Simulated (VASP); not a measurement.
# Cu (Pm-3n) in VASP: notebook, part 2 of 2

VASP 6.6.1. Earlier steps stand in the parts before.

## 3. Single point, revPBE

Input file INCAR:

```
SYSTEM = Cu
PREC     = Accurate       ! precision mode
ENCUT    = 520            ! plane-wave cutoff, eV
EDIFF    = 1E-6           ! SCF threshold, eV
ISMEAR   = -1             ! smearing method
SIGMA    = 0.1            ! smearing width, eV
LREAL    = .FALSE.        ! projectors in reciprocal space
LASPH    = .TRUE.         ! aspherical terms in the spheres
NELM     = 80             ! most SCF steps
ALGO     = Normal         ! electronic algorithm
ISIF     = 2              ! what is computed and relaxed
LWAVE    = .FALSE.        ! write WAVECAR
LCHARG   = .FALSE.        ! write CHGCAR
GGA      = RE             ! functional
NBANDS   = 54             ! bands
```

Input file KPOINTS:

```
regular mesh
0
G
  7 7 7
  0 0 0
```

Input file POSCAR:

```
Cu
1.0
    4.6547550904      0.0000000000      0.0000000000
    0.0000000000      4.6547550904      0.0000000000
    0.0000000000      0.0000000000      4.6547550904
Cu
8
Direct
    1.0000000000      1.0000000000      0.0000000000
    0.5000000000      0.5000000000      0.5000000000
    0.2500000000      0.0000000000      0.5000000000
    0.7500000000      0.0000000000      0.5000000000
    0.5000000000      0.2500000000      0.0000000000
    0.5000000000      0.7500000000      0.0000000000
    0.0000000000      0.5000000000      0.2500000000
    0.0000000000      0.5000000000      0.7500000000
```

Potentials or basis: VASP PAW PBE potentials, release 64 (Cu).

The run is started by

```bash
> cat potpaw_PBE.64/Cu/POTCAR > POTCAR
> mpirun -np 1 vasp_std > vasp.out
```

OUTCAR:

```text
SYSTEM = Cu
   PREC = Accurate
   ENCUT = 520
   EDIFF = 1E-6
   ISMEAR = -1
   LREAL = .FALSE.
   LASPH = .TRUE.
   NELM = 80
   ISIF = 2
   GGA = RE

 ion  position               nearest neighbor table
   1  0.000  0.000  0.000-   3 2.60   4 2.60   5 2.60   6 2.60   7 2.60   8 2.60   3 2.60   4 2.60
                             7 2.60   8 2.60   5 2.60   6 2.60
   2  0.500  0.500  0.500-   3 2.60   4 2.60   5 2.60   6 2.60   7 2.60   8 2.60   5 2.60   6 2.60
                             3 2.60   4 2.60   7 2.60   8 2.60
   3  0.250  0.000  0.500-   4 2.33   4 2.33   1 2.60   1 2.60   2 2.60   2 2.60
   4  0.750  0.000  0.500-   3 2.33   3 2.33   1 2.60   1 2.60   2 2.60   2 2.60
   5  0.500  0.250  0.000-   6 2.33   6 2.33   1 2.60   2 2.60   2 2.60   1 2.60
   6  0.500  0.750  0.000-   5 2.33   5 2.33   1 2.60   2 2.60   2 2.60   1 2.60
   7  0.000  0.500  0.250-   8 2.33   8 2.33   1 2.60   2 2.60   1 2.60   2 2.60
   8  0.000  0.500  0.750-   7 2.33   7 2.33   1 2.60   2 2.60   1 2.60   2 2.60

  LATTYP: Found a simple cubic cell.
 ALAT       =     4.6547550904

  Lattice vectors:

 A1 = (   4.6547550904,   0.0000000000,   0.0000000000)
 A2 = (   0.0000000000,   4.6547550904,   0.0000000000)
 A3 = (   0.0000000000,   0.0000000000,   4.6547550904)

Analysis of symmetry for initial positions (statically):
=====================================================================
 Subroutine PRICEL returns:
 Original cell was already a primitive cell.

 Routine SETGRP: Setting up the symmetry group for a
 simple cubic supercell.

 Subroutine GETGRP returns: Found 48 space group operations
 (whereof 24 operations were pure point group operations)
 out of a pool of 48 trial point group operations.

The static configuration has the point symmetry T_h .
 The point group associated with its full space group is O_h .

Analysis of symmetry for dynamics (positions and initial velocities):
=====================================================================
 Subroutine PRICEL returns:
 Original cell was already a primitive cell.

 Routine SETGRP: Setting up the symmetry group for a
 simple cubic supercell.

 Subroutine GETGRP returns: Found 48 space group operations
 (whereof 24 operations were pure point group operations)
 out of a pool of 48 trial point group operations.

The dynamic configuration has the point symmetry T_h .
 The point group associated with its full space group is O_h .

 Subroutine INISYM returns: Found 48 space group operations
 (whereof 24 operations are pure point group operations),
 and found     1 'primitive' translations

----------------------------------------------------------------------------------------

                                     Primitive cell

  volume of cell :     100.8534

  direct lattice vectors                    reciprocal lattice vectors
     4.654755090  0.000000000  0.000000000     0.214834074  0.000000000  0.000000000
     0.000000000  4.654755090  0.000000000     0.000000000  0.214834074  0.000000000
     0.000000000  0.000000000  4.654755090     0.000000000  0.000000000  0.214834074

  length of vectors
     4.654755090  4.654755090  4.654755090     0.214834074  0.214834074  0.214834074

  position of ions in fractional coordinates (direct lattice)
     0.000000000  0.000000000  0.000000000
[... 51 lines left out ...]
  0.142857  0.142857  0.000000     12.000000
  0.285714  0.142857  0.000000     24.000000
[... 12 lines left out ...]
  0.428571  0.428571  0.285714     24.000000
  0.428571  0.428571  0.428571      8.000000
   k-points           NKPTS =     20   k-points in BZ     NKDIM =     20   number of bands    NBANDS=     54
   number of dos      NEDOS =    301   number of ions     NIONS =      8
   total plane-waves  NPLWV =  46656
   dimension x,y,z NGX =    36 NGY =   36 NGZ =   36
   dimension x,y,z NGXF=    72 NGYF=   72 NGZF=   72
   ions per type =               8
   NGX,Y,Z   is equivalent  to a cutoff of  12.86, 12.86, 12.86 a.u.
   NGXF,Y,Z  is equivalent  to a cutoff of  25.72, 25.72, 25.72 a.u.
 SYSTEM =  Cu
   PREC   = accura    normal or accurate (medium, high low for compatibility)
   ISTART =      0    job   : 0-new  1-cont  2-samecut
   ICHARG =      2    charge: 1-file 2-atom 10-const
   ISPIN  =      1    spin polarized calculation?
   LNONCOLLINEAR =      F non collinear calculations
   LSORBIT =      F    spin-orbit coupling
   LASPH  =      T    aspherical Exc in radial PAW
   ENCUT  =  520.0 eV  38.22 Ry    6.18 a.u.   8.65  8.65  8.65*2*pi/ulx,y,z
   NELM   =     80;   NELMIN=  2; NELMDL= -5     # of ELM steps
   EDIFF  = 0.1E-05   stopping-criterion for ELM
   LREAL  =      F    real-space projection
   EDIFFG = 0.1E-04   stopping-criterion for IOM
   NSW    =      0    number of steps for IOM
   IBRION =     -1    ionic relax: 0-MD 1-quasi-New 2-CG
   NFREE  =      0    steps in history (QN), initial steepest desc. (CG)
   ISIF   =      2    stress and relaxation
   ISYM   =      2    0-nonsym 1-usesym 2-fastsym
   POTIM  = 0.5000    time-step for ionic-motion
   TEBEG  =    0.0;   TEEND  =   0.0 temperature during run
   PSTRESS=    0.0 pullay stress
   NELECT =      88.0000    total number of electrons
   NUPDOWN=      -1.0000    fix difference up-down
   EMIN   =  10.00;   EMAX   =-10.00  energy-range for DOS
   EFERMI =   0.00;   METHOD = LEGACY
   ISMEAR =    -1;   SIGMA  =   0.10  broadening in eV -4-tet -1-fermi 0-gaus
   EFERMI_NEDOS =   21; number of points for ismear=-14 and -15
   IALGO  =     38    algorithm
   IMIX   =      4    mixing-type and parameters
     AMIX     =   0.40;   BMIX     =  1.00
     AMIX_MAG =   1.60;   BMIX_MAG =  1.00
  volume/ion in A,a.u.               =      12.61        85.07
  Fermi-wavevector in a.u.,A,eV,Ry     =   1.564368  2.956227 33.296814  2.447247
  Thomas-Fermi vector in A             =   2.667002
   LORBIT       =      0    0 simple, 1 ext, 2 COOP (PROOUT), +10 PAW based schemes
   GGA     = RE    functional components
   LHFCALC =     F    Hartree Fock is set to
   AEXX    =    0.0000 exact exchange contribution
   IVDW    =     0    specifies the selected vdW correction
   LEPSILON=     F    determine dielectric tensor
   LRPA    =     F    only Hartree local field effects (RPA)
 non-spin polarized calculation
  energy-cutoff  :      520.00
  volume of cell :      100.85
 maximum number of plane-waves:      2729
 NGX is ok and might be reduce to    36

 number of electron      87.9999850 magnetization

 Free energy of the ion-electron system (eV)
  ---------------------------------------------------
  ext. energy  EPLUGINS =         0.00000000
  ---------------------------------------------------
  free energy    TOTEN  =       -26.11356800 eV

  energy without entropy =      -26.04123233  energy(sigma->0) =      -26.07740017

 E-fermi :   6.9904     XC(G=0): -12.2382

 val. band max:        6.9617090522   @ k =   0.1429   0.0000   0.0000
 cond. band min:       7.0772736273   @ k =   0.4286   0.2857   0.1429
 fundamental gap:      0.1155645751
 Fermi energy:         6.9904404883

 k-point     1 :       0.0000    0.0000    0.0000
  band No.  band energies     occupation
      1      -1.9382      2.00000
      2       2.0649      2.00000
      3       2.0649      2.00000
      4       2.5262      2.00000
      5       3.0285      2.00000
      6       3.0285      2.00000
[... 1129 lines left out ...]
     53      17.6248      0.00000
     54      17.7892      0.00000

------------------------ aborting loop because EDIFF is reached ----------------------------------------

  FORCE on cell =-STRESS in cart. coord.  units (eV):
  Direction    XX          YY          ZZ          XY          YZ          ZX
  --------------------------------------------------------------------------------------
  -------------------------------------------------------------------------------------
  Total        0.3170946      0.3170946      0.3170946      0.0000000     -0.0000000     -0.0000000
  in kB        5.0374292      5.0374292      5.0374292      0.0000000     -0.0000000     -0.0000000
  external PRESSURE =       5.0374292 kB  Pullay stress =       0.0000000 kB

 VOLUME and BASIS-vectors are now :
 -----------------------------------------------------------------------------
  energy-cutoff  :      520.00
  volume of cell :      100.85
      direct lattice vectors                 reciprocal lattice vectors
     4.654755090  0.000000000  0.000000000     0.214834074  0.000000000  0.000000000
     0.000000000  4.654755090  0.000000000     0.000000000  0.214834074  0.000000000
     0.000000000  0.000000000  4.654755090     0.000000000  0.000000000  0.214834074

 POSITION                                       TOTAL-FORCE (eV/Angst)
 -----------------------------------------------------------------------------------
      0.00000      0.00000      0.00000         0.000000     -0.000000     -0.000000
      2.32738      2.32738      2.32738         0.000000     -0.000000     -0.000000
      1.16369      0.00000      2.32738        -0.000000     -0.000000      0.000000
      3.49107      0.00000      2.32738         0.000000     -0.000000      0.000000
      2.32738      1.16369      0.00000         0.000000     -0.000000      0.000000
      2.32738      3.49107      0.00000        -0.000000     -0.000000     -0.000000
      0.00000      2.32738      1.16369         0.000000      0.000000     -0.000000
      0.00000      2.32738      3.49107        -0.000000      0.000000      0.000000
 -----------------------------------------------------------------------------------
    total drift:                                0.000000      0.000000     -0.000000

  FREE ENERGIE OF THE ION-ELECTRON SYSTEM (eV)
  ---------------------------------------------------
  free  energy   TOTEN  =       -26.1135680003 eV

  energy  without entropy=      -26.0412323318  energy(sigma->0) =      -26.07740017
```

It took 74 s on 1 thread of Intel Xeon Platinum 8488C (Sapphire Rapids), shared host; peak memory 0.23 GiB.

Results:

```
Free energy            : -26.1136 eV
Pressure               : 0.5 GPa
Band gap on the k mesh : zero (bands 44 and 45 overlap by 1.29 eV)
```

Caveat: the PAW data sets were made with another functional, which shifts forces and pressure a little.

## 4. Relaxation of cell and atoms, revPBE

This run uses another cell than the first one, of 11.81 Å³/atom.

Input file INCAR:

```
SYSTEM = Cu
PREC = Accurate ; ENCUT = 600
EDIFF = 1E-6 ; ISMEAR = -1
SIGMA = 0.1 ; LREAL = .FALSE.
LASPH = .TRUE. ; NELM = 80
ALGO = Normal ; ISIF = 3
LWAVE = .FALSE. ; LCHARG = .FALSE.
GGA = RE ; IBRION = 2
NSW = 80 ; EDIFFG = -0.01
```

Input file KPOINTS:

```
regular mesh
0
G
  6 6 6
  0 0 0
```

Input file POSCAR:

```
Cu
1.0
    4.5545641985      0.0000000000      0.0000000000
    0.0000000000      4.5545641985      0.0000000000
    0.0000000000      0.0000000000      4.5545641985
Cu
8
Direct
    0.0000000000      0.0000000000      0.0000000000
    0.5000000000      0.5000000000      0.5000000000
    0.2500000000      0.0000000000      0.5000000000
    0.7500000000      0.0000000000      0.5000000000
    0.5000000000      0.2500000000      0.0000000000
    0.5000000000      0.7500000000      0.0000000000
    0.0000000000      0.5000000000      0.2500000000
    0.0000000000      0.5000000000      0.7500000000
```

Potentials or basis: VASP PAW PBE potentials, release 64 (Cu).

The run is started by

```bash
> cat potpaw_PBE.64/Cu/POTCAR > POTCAR
> mpirun -np 1 vasp_std > vasp.out
```

OUTCAR:

```text
SYSTEM = Cu
   PREC = Accurate
   ENCUT = 600
   EDIFF = 1E-6
   ISMEAR = -1
   LREAL = .FALSE.
   LASPH = .TRUE.
   NELM = 80
   ISIF = 3
   GGA = RE
   IBRION = 2
   NSW = 80
   EDIFFG = -0.01

 ion  position               nearest neighbor table
   1  0.000  0.000  0.000-   3 2.55   4 2.55   5 2.55   6 2.55   7 2.55   8 2.55   3 2.55   4 2.55
                             7 2.55   8 2.55   5 2.55   6 2.55
   2  0.500  0.500  0.500-   3 2.55   4 2.55   5 2.55   6 2.55   7 2.55   8 2.55   5 2.55   6 2.55
                             3 2.55   4 2.55   7 2.55   8 2.55
   3  0.250  0.000  0.500-   4 2.28   4 2.28   1 2.55   1 2.55   2 2.55   2 2.55   8 2.79   5 2.79
                             5 2.79   6 2.79   6 2.79   7 2.79   8 2.79   7 2.79
   4  0.750  0.000  0.500-   3 2.28   3 2.28   1 2.55   1 2.55   2 2.55   2 2.55   8 2.79   5 2.79
                             5 2.79   6 2.79   6 2.79   7 2.79   8 2.79   7 2.79
   5  0.500  0.250  0.000-   6 2.28   6 2.28   1 2.55   2 2.55   2 2.55   1 2.55   8 2.79   4 2.79
                             3 2.79   4 2.79   3 2.79   7 2.79   7 2.79   8 2.79
   6  0.500  0.750  0.000-   5 2.28   5 2.28   1 2.55   2 2.55   2 2.55   1 2.55   8 2.79   4 2.79
                             3 2.79   4 2.79   3 2.79   7 2.79   7 2.79   8 2.79
   7  0.000  0.500  0.250-   8 2.28   8 2.28   1 2.55   2 2.55   1 2.55   2 2.55   3 2.79   4 2.79
                             5 2.79   3 2.79   4 2.79   6 2.79   5 2.79   6 2.79
   8  0.000  0.500  0.750-   7 2.28   7 2.28   1 2.55   2 2.55   1 2.55   2 2.55   3 2.79   4 2.79
                             5 2.79   3 2.79   4 2.79   6 2.79   5 2.79   6 2.79

  LATTYP: Found a simple cubic cell.
 ALAT       =     4.5545641985

  Lattice vectors:

[... 183 lines left out ...]
  ext. energy  EPLUGINS =         0.00000000
  ---------------------------------------------------
  free energy    TOTEN  =       -25.89934041 eV

  energy without entropy =      -25.80249392  energy(sigma->0) =      -25.85091716

------------------------ aborting loop because EDIFF is reached ----------------------------------------

  FORCE on cell =-STRESS in cart. coord.  units (eV):
  Direction    XX          YY          ZZ          XY          YZ          ZX
  --------------------------------------------------------------------------------------
  -------------------------------------------------------------------------------------
  Total        5.8935696      5.8935696      5.8935696      0.0000000      0.0000000     -0.0000000
  in kB       99.9421104     99.9421104     99.9421104      0.0000000      0.0000000     -0.0000000
  external PRESSURE =      99.9421104 kB  Pullay stress =       0.0000000 kB
[... 197 lines left out ...]
--------------------------------------- Ionic step        6  -------------------------------------------

 number of electron      87.9999896 magnetization

 Free energy of the ion-electron system (eV)
  ---------------------------------------------------
  ext. energy  EPLUGINS =         0.00000000
  ---------------------------------------------------
  free energy    TOTEN  =       -26.09818329 eV

  energy without entropy =      -25.99999168  energy(sigma->0) =      -26.04908749

 E-fermi :   6.9166     XC(G=0): -12.2090

 val. band max:        6.8606863499   @ k =   0.5000   0.1667   0.1667
 cond. band min:       6.9363547954   @ k =   0.5000   0.5000   0.3333
 fundamental gap:      0.0756684455
 Fermi energy:         6.9166033878

 k-point     1 :       0.0000    0.0000    0.0000
  band No.  band energies     occupation
      1      -1.9607      2.00000
      2       2.0291      2.00000
      3       2.0291      2.00000
      4       2.4884      2.00000
      5       2.9873      2.00000
      6       2.9873      2.00000
[... 1124 lines left out ...]
  FREE ENERGIE OF THE ION-ELECTRON SYSTEM (eV)
  ---------------------------------------------------
  free  energy   TOTEN  =       -26.0981832883 eV

  energy  without entropy=      -25.9999916832  energy(sigma->0) =      -26.04908749

 reached required accuracy - stopping structural energy minimisation
```

OSZICAR:

```text
N       E                     dE             d eps       ncg     rms          rms(c)
DAV:   1     0.860903135656E+03    0.86090E+03   -0.42000E+04  2120   0.340E+03
DAV:   2     0.932905233781E+02   -0.76761E+03   -0.75080E+03  2080   0.567E+02
DAV:   3    -0.268487339351E+02   -0.12014E+03   -0.11402E+03  2092   0.269E+02
DAV:   4    -0.321779606790E+02   -0.53292E+01   -0.52535E+01  2248   0.796E+01
[... 63 lines left out ...]
DAV:   4    -0.260981936487E+02    0.12361E-03   -0.12224E-04  2692   0.254E-01    0.210E-02
DAV:   5    -0.260981873843E+02    0.62644E-05   -0.27596E-05  2540   0.203E-01    0.736E-03
DAV:   6    -0.260981849719E+02    0.24124E-05   -0.12116E-05  2088   0.417E-02    0.185E-03
DAV:   7    -0.260981838413E+02    0.11306E-05   -0.56897E-07  1200   0.165E-02    0.107E-03
DAV:   8    -0.260981832883E+02    0.55302E-06   -0.18663E-07  1052   0.107E-02
   6 F= -.26098183E+02 E0= -.26049087E+02  d E =-.886164E-04
```

Wall time 5.6 min (1 thread of Intel Xeon Platinum 8488C (Sapphire Rapids), shared host); peak memory 0.25 GiB.

What came out:

| Quantity | Value |
| --- | --- |
| Free energy | -26.0982 eV |
| Relaxed volume | 12.67 Å³/atom |
| Relaxed cell | a = 4.663 Å, b = 4.663 Å, c = 4.663 Å, α = 90.00°, β = 90.00°, γ = 90.00° |
| Space group after relaxing (to 0.1 Å) | Pm-3n (No. 223) |
| Energy gained by relaxing | 24.9 meV/atom |
| Ionic steps | 6 |
| Pressure after relaxing | 0.0 GPa |
| Band gap on the k mesh | zero (bands 44 and 45 overlap by 1.77 eV) |

Step by step:
| step | energy change (eV) | largest force (eV/Å) | pressure (GPa) | volume (Å³) |
| --- | --- | --- | --- | --- |
| 1 | 0.0000 | 0.0000 | 9.99 | 94.48 |
| 2 | -0.1570 | 0.0000 | -3.67 | 104.92 |
| 3 | -0.1988 | 0.0000 | 0.45 | 101.35 |
| 4 | -0.1984 | 0.0000 | -0.40 | 101.73 |
| 5 | -0.1988 | 0.0000 | -0.16 | 101.55 |
| 6 | -0.1988 | 0.0000 | 0.04 | 101.38 |

Final structure:
```
CELL_PARAMETERS angstrom
4.66287 0.00000 0.00000
0.00000 4.66287 0.00000
0.00000 0.00000 4.66287
ATOMIC_POSITIONS crystal
Cu 0.00000 0.00000 0.00000
Cu 0.50000 0.50000 0.50000
Cu 0.25000 0.00000 0.50000
Cu 0.75000 0.00000 0.50000
Cu 0.50000 0.25000 0.00000
Cu 0.50000 0.75000 0.00000
Cu 0.00000 0.50000 0.25000
Cu 0.00000 0.50000 0.75000
```

Caveat: the PAW data sets were made with another functional, which shifts forces and pressure a little.

## 5. Overview

```tsv
task	cell	k mesh	cutoff (eV)	gap on the mesh (eV)	pressure (GPa)
single point	a = 4.655 Å, 8 atoms	6 × 6 × 6	520	none	0.6
single point	a = 4.655 Å, 8 atoms	7 × 7 × 7	520	none	0.5
relaxation of cell and atoms	relaxed from a = 4.555 Å, 8 atoms	6 × 6 × 6	600	none	0.0
```

Alike in all rows: level revPBE; potentials or basis VASP PAW PBE potentials, release 64 (Cu); no spin polarisation; smearing fermi-dirac 0.1 eV.

Caveats: the PAW data sets were made with another functional, which shifts forces and pressure a little.

Total energies depend on the potentials used, so only differences within one code and one set of settings carry meaning.

The gap in the log of VASP goes by the Fermi energy; the results here count the filled bands.